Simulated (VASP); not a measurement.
# Li2ZnSb (P1) in VASP: single point with r2SCAN

Aim: the single point of Li2ZnSb with r2SCAN.

Program: VASP 6.6.1. These are calculated values, not measurements. Logs are shortened: lines on timing, memory, paths and dates and some standing lists are left out, and cuts for length are marked.

**1. The cell of the first run**

The typed cell holds 4 atoms: a = 4.592 Å, b = 4.500 Å, c = 4.485 Å, α = 63.29°, β = 60.46°, γ = 60.45°.

**2. Single point, r2SCAN**

File POSCAR:

```
Li2ZnSb
1.0
   -0.0581392300      3.2435330500      3.2495837700
    3.0930051900     -0.0763711700      3.2678157100
    3.0851691500      3.2539289400     -0.0685351200
Zn Sb Li
1 1 2
Direct
    0.8390450000      0.7346120000      0.7202630000
    0.5022910000      0.4697190000      0.5870410000
    0.0373220000      0.0238160000      0.9780550000
    0.2875230000      0.2436900000      0.2717750000
```

File INCAR.step1:

```
ALGO = Normal
EDIFF = 1E-5
ENCUT = 830
GGA = PE
GGA_COMPAT = F
ISMEAR = -1
LASPH = T
LCHARG = F
LREAL = F
LWAVE = T
NBANDS = 20
NELM = 120
PREC = Accurate
SIGMA = 0.0742
```

File INCAR.step2:

```
ALGO = Normal
EDIFF = 1E-6
ENCUT = 830
GGA_COMPAT = F
ISIF = 2
ISMEAR = -1
ISTART = 1
LASPH = T
LCHARG = T
LELF = T
LMIXTAU = T
LREAL = F
LVHAR = T
LWAVE = F
METAGGA = R2SCAN
NBANDS = 20
NELM = 120
PREC = Accurate
SIGMA = 0.0742
```

File KPOINTS:

```
Automatic mesh
0
Gamma
  5 5 5
  0 0.5 0.5
```

Potentials or basis: VASP PAW PBE potentials, release 64 (Zn, Sb, Li_sv).

Started as:

```
cat potpaw_PBE.64/Zn/POTCAR potpaw_PBE.64/Sb/POTCAR potpaw_PBE.64/Li_sv/POTCAR > POTCAR
cp INCAR.step1 INCAR
mpirun -np 1 vasp_std > vasp.out
cp INCAR.step2 INCAR
mpirun -np 1 vasp_std > vasp.out
```

OUTCAR:

```text
EDIFF = 1E-6
   ENCUT = 830
   ISIF = 2
   ISMEAR = -1
   ISTART = 1
   LASPH = T
   LREAL = F
   METAGGA = R2SCAN
   NELM = 120
   PREC = Accurate

 ion  position               nearest neighbor table
   1  0.839  0.735  0.720-   2 2.51   3 2.69   3 2.72   2 2.75   2 2.79   3 2.81   2 3.26
   2  0.502  0.470  0.587-   1 2.51   4 2.58   1 2.75   4 2.77   1 2.79   4 2.94   4 2.95   3 2.97
                             3 3.01   3 3.06   1 3.26
   3  0.037  0.024  0.978-   1 2.69   1 2.72   1 2.81   2 2.97   2 3.01   2 3.06
   4  0.288  0.244  0.272-   2 2.58   2 2.77   2 2.94   2 2.95

  Warning from LATTYP: Got some problem with cell dimensions!
  Tried to take original basis but could not verify dimensions!
  LATTYP: Found a triclinic cell.
 ALAT       =     4.5001259066
 B/A-ratio  =     1.0475357001
 C/A-ratio  =     1.0203485663
 COS(alpha) =     0.0018182779
 COS(beta)  =     0.4932196509
 COS(gamma) =     0.5270702754

  Lattice vectors:

 A1 = (  -3.0930051900,   0.0763711700,  -3.2678157100)
 A2 = (  -0.0078360400,   3.3303001100,  -3.3363508300)
 A3 = (   0.0581392300,  -3.2435330500,  -3.2495837700)

Analysis of symmetry for initial positions (statically):
=====================================================================
 Subroutine PRICEL returns:
 Original cell was already a primitive cell.

 Routine SETGRP: Setting up the symmetry group for a
 triclinic supercell.

 Subroutine GETGRP returns: Found  1 space group operations
 (whereof  1 operations were pure point group operations)
 out of a pool of  2 trial point group operations.

The static configuration has the point symmetry C_1 .

Analysis of symmetry for dynamics (positions and initial velocities):
=====================================================================
 Subroutine PRICEL returns:
 Original cell was already a primitive cell.

 Routine SETGRP: Setting up the symmetry group for a
 triclinic supercell.

 Subroutine GETGRP returns: Found  1 space group operations
 (whereof  1 operations were pure point group operations)
 out of a pool of  2 trial point group operations.

The dynamic configuration has the point symmetry C_1 .

 Subroutine INISYM returns: Found  1 space group operations
 (whereof  1 operations are pure point group operations),
 and found     1 'primitive' translations

----------------------------------------------------------------------------------------

                                     Primitive cell

  volume of cell :      67.4768

  direct lattice vectors                    reciprocal lattice vectors
    -0.058139230  3.243533050  3.249583770    -0.157505994  0.152552260  0.152645527
     3.093005190 -0.076371170  3.267815710     0.159998769 -0.148518095  0.151104138
     3.085169150  3.253928940 -0.068535120     0.160758025  0.151770125 -0.148611362

  length of vectors
     4.591697017  4.500125907  4.484531112     0.267172205  0.265498947  0.266388158

  position of ions in fractional coordinates (direct lattice)
     0.839045000  0.734612000  0.720263000
     0.502291000  0.469719000  0.587041000
     0.037322000  0.023816000  0.978055000
     0.287523000  0.243690000  0.271775000

  ion indices of the primitive-cell ions
   primitive index   ion index
                 1           1
                 2           2
                 3           3
                 4           4

----------------------------------------------------------------------------------------

 KPOINTS: Automatic mesh

Automatic generation of k-mesh.
 Grid dimensions read from file:
 generate k-points for:    5    5    5

 Generating k-lattice:

  Cartesian coordinates                     Fractional coordinates (reciprocal lattice)
    -0.031501199  0.030510452  0.030529105     0.200000000  0.000000000  0.000000000
     0.031999754 -0.029703619  0.030220828     0.000000000  0.200000000 -0.000000000
     0.032151605  0.030354025 -0.029722272    -0.000000000  0.000000000  0.200000000

  Length of vectors
     0.053434441  0.053099789  0.053277632

  Shift w.r.t. Gamma in fractional coordinates (k-lattice)
     0.000000000  0.500000000  0.500000000

 Subroutine IBZKPT returns following result:
 ===========================================

 Found     63 irreducible k-points:

 Following reciprocal coordinates:
            Coordinates               Weight
  0.000000  0.100000  0.100000      2.000000
  0.200000  0.100000  0.100000      2.000000
  0.400000  0.100000  0.100000      2.000000
 -0.400000  0.100000  0.100000      2.000000
 -0.200000  0.100000  0.100000      2.000000
  0.000000  0.300000  0.100000      2.000000
[... 16 lines left out ...]
  0.400000 -0.100000  0.100000      2.000000
 -0.400000 -0.100000  0.100000      2.000000
 [... further k-points ...]
   k-points           NKPTS =     63   k-points in BZ     NKDIM =     63   number of bands    NBANDS=     20
   number of dos      NEDOS =    301   number of ions     NIONS =      4
   total plane-waves  NPLWV =  84672
   dimension x,y,z NGX =    48 NGY =   42 NGZ =   42
   dimension x,y,z NGXF=    96 NGYF=   84 NGZF=   84
   ions per type =               1   1   2
   NGX,Y,Z   is equivalent  to a cutoff of  17.38, 15.52, 15.57 a.u.
   NGXF,Y,Z  is equivalent  to a cutoff of  34.76, 31.03, 31.14 a.u.
 SYSTEM =  unknown system
   PREC   = accura    normal or accurate (medium, high low for compatibility)
   ISTART =      1    job   : 0-new  1-cont  2-samecut
   ICHARG =      0    charge: 1-file 2-atom 10-const
   ISPIN  =      1    spin polarized calculation?
   LNONCOLLINEAR =      F non collinear calculations
   LSORBIT =      F    spin-orbit coupling
   LASPH  =      T    aspherical Exc in radial PAW
   ENCUT  =  830.0 eV  61.00 Ry    7.81 a.u.  10.79 10.57 10.53*2*pi/ulx,y,z
   NELM   =    120;   NELMIN=  2; NELMDL=  0     # of ELM steps
   EDIFF  = 0.1E-05   stopping-criterion for ELM
   LREAL  =      F    real-space projection
   EDIFFG = 0.1E-04   stopping-criterion for IOM
   NSW    =      0    number of steps for IOM
   IBRION =     -1    ionic relax: 0-MD 1-quasi-New 2-CG
   NFREE  =      0    steps in history (QN), initial steepest desc. (CG)
   ISIF   =      2    stress and relaxation
   ISYM   =      2    0-nonsym 1-usesym 2-fastsym
   POTIM  = 0.5000    time-step for ionic-motion
   TEBEG  =    0.0;   TEEND  =   0.0 temperature during run
   PSTRESS=    0.0 pullay stress
   NELECT =      23.0000    total number of electrons
   NUPDOWN=      -1.0000    fix difference up-down
   EMIN   =  10.00;   EMAX   =-10.00  energy-range for DOS
   EFERMI =   0.00;   METHOD = LEGACY
   ISMEAR =    -1;   SIGMA  =   0.07  broadening in eV -4-tet -1-fermi 0-gaus
   EFERMI_NEDOS =   21; number of points for ismear=-14 and -15
   IALGO  =     38    algorithm
   IMIX   =      4    mixing-type and parameters
     AMIX     =   0.40;   BMIX     =  1.00
     AMIX_MAG =   1.60;   BMIX_MAG =  1.00
  volume/ion in A,a.u.               =      16.87       113.84
  Fermi-wavevector in a.u.,A,eV,Ry     =   1.143578  2.161049 17.793307  1.307771
  Thomas-Fermi vector in A             =   2.280273
   LORBIT       =      0    0 simple, 1 ext, 2 COOP (PROOUT), +10 PAW based schemes
   METAGGA = R2SCAN    functional components
   LHFCALC =     F    Hartree Fock is set to
   AEXX    =    0.0000 exact exchange contribution
   IVDW    =     0    specifies the selected vdW correction
   LEPSILON=     F    determine dielectric tensor
   LRPA    =     F    only Hartree local field effects (RPA)
 non-spin polarized calculation
  energy-cutoff  :      830.00
  volume of cell :       67.48
 maximum number of plane-waves:      3687
 NGX is ok and might be reduce to    48
   NGX = 21   NGY = 21   NGZ = 21

 number of electron      22.9999998 magnetization

 Free energy of the ion-electron system (eV)
  ---------------------------------------------------
  ext. energy  EPLUGINS =         0.00000000
  ---------------------------------------------------
  free energy    TOTEN  =       -40.12259922 eV

  energy without entropy =      -40.09125657  energy(sigma->0) =      -40.10692789

 E-fermi :   5.8775     XC(G=0): -10.2989

 val. band max:        5.8579849862   @ k =   0.2000   0.3000   0.5000
 cond. band min:       5.9029730821   @ k =   0.4000   0.1000   0.1000
 fundamental gap:      0.0449880959
 Fermi energy:         5.8774679583

 k-point     1 :       0.0000    0.1000    0.1000
  band No.  band energies     occupation
      1     -43.4119      2.00000
      2     -43.2561      2.00000
      3      -6.4363      2.00000
      4      -2.9723      2.00000
      5      -2.9377      2.00000
      6      -2.7811      2.00000
[... 12 lines left out ...]
     19      11.3202      0.00000
     20      12.0140      0.00000

 k-point     2 :       0.2000    0.1000    0.1000
  band No.  band energies     occupation
      1     -43.4117      2.00000
      2     -43.2562      2.00000
      3      -6.3264      2.00000
      4      -2.9689      2.00000
      5      -2.9164      2.00000
      6      -2.7869      2.00000
[... 12 lines left out ...]
     19      11.9925      0.00000
     20      13.4323      0.00000

 k-point     3 :       0.4000    0.1000    0.1000
  band No.  band energies     occupation
      1     -43.4110      2.00000
      2     -43.2568      2.00000
      3      -5.7175      2.00000
      4      -2.9070      2.00000
      5      -2.8406      2.00000
      6      -2.7949      2.00000
[... 12 lines left out ...]
     19      14.5692      0.00000
     20      14.9858      0.00000

 k-point     4 :      -0.4000    0.1000    0.1000
  band No.  band energies     occupation
      1     -43.4107      2.00000
      2     -43.2571      2.00000
      3      -5.3896      2.00000
      4      -2.8492      2.00000
      5      -2.8107      2.00000
      6      -2.7850      2.00000
[... 12 lines left out ...]
     19      13.8067      0.00000
     20      14.4047      0.00000

 k-point     5 :      -0.2000    0.1000    0.1000
  band No.  band energies     occupation
      1     -43.4112      2.00000
      2     -43.2566      2.00000
      3      -5.9665      2.00000
      4      -2.9487      2.00000
      5      -2.8776      2.00000
      6      -2.7817      2.00000
[... 12 lines left out ...]
     19      13.4319      0.00000
     20      14.5732      0.00000

 k-point     6 :       0.0000    0.3000    0.1000
  band No.  band energies     occupation
      1     -43.4114      2.00000
      2     -43.2564      2.00000
      3      -5.9892      2.00000
      4      -2.9290      2.00000
      5      -2.8735      2.00000
      6      -2.7804      2.00000
[... 12 lines left out ...]
     19      13.7148      0.00000
     20      14.4270      0.00000

 k-point     7 :       0.2000    0.3000    0.1000
  band No.  band energies     occupation
      1     -43.4114      2.00000
      2     -43.2564      2.00000
      3      -6.0774      2.00000
      4      -2.9587      2.00000
      5      -2.8737      2.00000
      6      -2.7869      2.00000
[... 12 lines left out ...]
     19      13.2434      0.00000
     20      13.9564      0.00000
[... 277 lines left out ...]
 k-point    20 :      -0.2000   -0.3000    0.1000
  band No.  band energies     occupation
      1     -43.4108      2.00000
      2     -43.2569      2.00000
      3      -5.7923      2.00000
      4      -2.9534      2.00000
      5      -2.8638      2.00000
      6      -2.7736      2.00000
[... 12 lines left out ...]
     19      13.8258      0.00000
     20      14.5067      0.00000

 k-point    21 :      -0.0000   -0.1000    0.1000
  band No.  band energies     occupation
      1     -43.4117      2.00000
      2     -43.2562      2.00000
      3      -6.3774      2.00000
      4      -2.9676      2.00000
      5      -2.9368      2.00000
      6      -2.7810      2.00000
[... 12 lines left out ...]
     19      11.6353      0.00000
     20      13.2890      0.00000

 k-point    22 :       0.2000   -0.1000    0.1000
  band No.  band energies     occupation
      1     -43.4115      2.00000
      2     -43.2564      2.00000
      3      -6.0576      2.00000
      4      -2.9493      2.00000
      5      -2.8783      2.00000
      6      -2.7972      2.00000
[... 12 lines left out ...]
     19      12.8909      0.00000
     20      14.0064      0.00000

 k-point    23 :       0.4000   -0.1000    0.1000
  band No.  band energies     occupation
      1     -43.4107      2.00000
      2     -43.2570      2.00000
      3      -5.4378      2.00000
      4      -2.8590      2.00000
      5      -2.8128      2.00000
      6      -2.7878      2.00000
[... 12 lines left out ...]
     19      14.0363      0.00000
     20      15.1612      0.00000

 k-point    24 :      -0.4000   -0.1000    0.1000
  band No.  band energies     occupation
      1     -43.4106      2.00000
      2     -43.2571      2.00000
      3      -5.4948      2.00000
      4      -2.8913      2.00000
      5      -2.8376      2.00000
      6      -2.7974      2.00000
[... 12 lines left out ...]
     19      14.4770      0.00000
     20      15.1764      0.00000

 [... further k-points ...]

------------------------ aborting loop because EDIFF is reached ----------------------------------------

  FORCE on cell =-STRESS in cart. coord.  units (eV):
  Direction    XX          YY          ZZ          XY          YZ          ZX
  --------------------------------------------------------------------------------------
  -------------------------------------------------------------------------------------
  Total        1.7692189      4.2706018      2.7572343     -0.8362572      0.8686702     -1.4964499
  in kB       42.0085273    101.4016351     65.4680708    -19.8561814     20.6257989    -35.5318693
  external PRESSURE =      69.6260777 kB  Pullay stress =       0.0000000 kB

 VOLUME and BASIS-vectors are now :
 -----------------------------------------------------------------------------
  energy-cutoff  :      830.00
  volume of cell :       67.48
      direct lattice vectors                 reciprocal lattice vectors
    -0.058139230  3.243533050  3.249583770    -0.157505994  0.152552260  0.152645527
     3.093005190 -0.076371170  3.267815710     0.159998769 -0.148518095  0.151104138
     3.085169150  3.253928940 -0.068535120     0.160758025  0.151770125 -0.148611362

 POSITION                                       TOTAL-FORCE (eV/Angst)
 -----------------------------------------------------------------------------------
      4.44551      5.00905      5.07776         0.626908     -0.493413     -0.387803
      3.23476      3.50351      3.12696        -0.855086      0.127533      0.795670
      3.08896      3.30176      0.13208         0.061092      0.215052     -0.114379
      1.57549      1.79832      1.71204         0.167087      0.150828     -0.293488
 -----------------------------------------------------------------------------------
    total drift:                               -0.019909     -0.013323      0.031435

  FREE ENERGIE OF THE ION-ELECTRON SYSTEM (eV)
  ---------------------------------------------------
  free  energy   TOTEN  =       -40.1225992194 eV

  energy  without entropy=      -40.0912565697  energy(sigma->0) =      -40.10692789
```

Run time: 17 min. Hardware: 1 thread of Intel Xeon 8259CL, shared host; peak memory 0.44 GiB.

What came out:

* Free energy: -40.1226 eV
* Pressure: 7.0 GPa
* Largest force: 1.175 eV/Å
* Band gap on the k mesh: zero (an odd number of electrons rules out a gap without spin polarisation)

Forces in eV/Å, atoms in the order of the input:
```
Zn   0.627 -0.493 -0.388
Sb  -0.855  0.128  0.796
Li   0.061  0.215 -0.114
Li   0.167  0.151 -0.293
```

Caveat: the stress differs along the axes, from 4 to 10 GPa; the PAW data sets were made with another functional, which shifts forces and pressure a little; spin-orbit coupling is left out, which moves the levels of the heavy elements.

The gap in the log of VASP goes by the Fermi energy; the results here count the filled bands.